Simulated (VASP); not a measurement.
Here is a VASP 6.6.1 calculation.

File INCAR:

```
ALGO = Normal ; EDIFF = 1E-6
ENCUT = 520 ; GGA = PE
ISIF = 2 ; ISMEAR = 0
LASPH = T ; LCHARG = F
LREAL = F ; LWAVE = F
NBANDS = 16 ; NELM = 80
PREC = Accurate ; SIGMA = 0.05
```

KPOINTS

```
k-points
0
Gamma
  12 12 12
```

Contents of POSCAR:

```
GaN
1.0
    0.1171426800      2.3135679298      2.3135679298
    2.3135679298      0.1171426800      2.3135679298
    2.3135679298      2.3135679298      0.1171426800
Ga N
1 1
Direct
    0.0000000000      0.0000000000      0.0000000000
    0.7500000000      0.7500000000      0.7500000000
```

Potentials or basis: VASP PAW PBE potentials, release 64 (Ga_d, N).

Launch:

```console
$ cat potpaw_PBE.64/Ga_d/POTCAR potpaw_PBE.64/N/POTCAR > POTCAR
$ mpirun -np 1 vasp_std > vasp.out
```

Q: What does it give for the band gap on the k mesh?

A: 1.45 eV, direct.

Q: What does it give for the largest force?

A: 0.521 eV/Å.

Q: Estimate the pressure.

A: 6.6 GPa.

Stress tensor (GPa, compression positive):
```
 6.64 -9.19 -9.19
-9.19  6.64 -9.19
-9.19 -9.19  6.64
```

Run time: the PBE single point behind this (2 atoms in its input) took 18 s on one MPI rank of Intel Xeon 6975P-C (Granite Rapids). The host was shared with other jobs, which can slow a run.
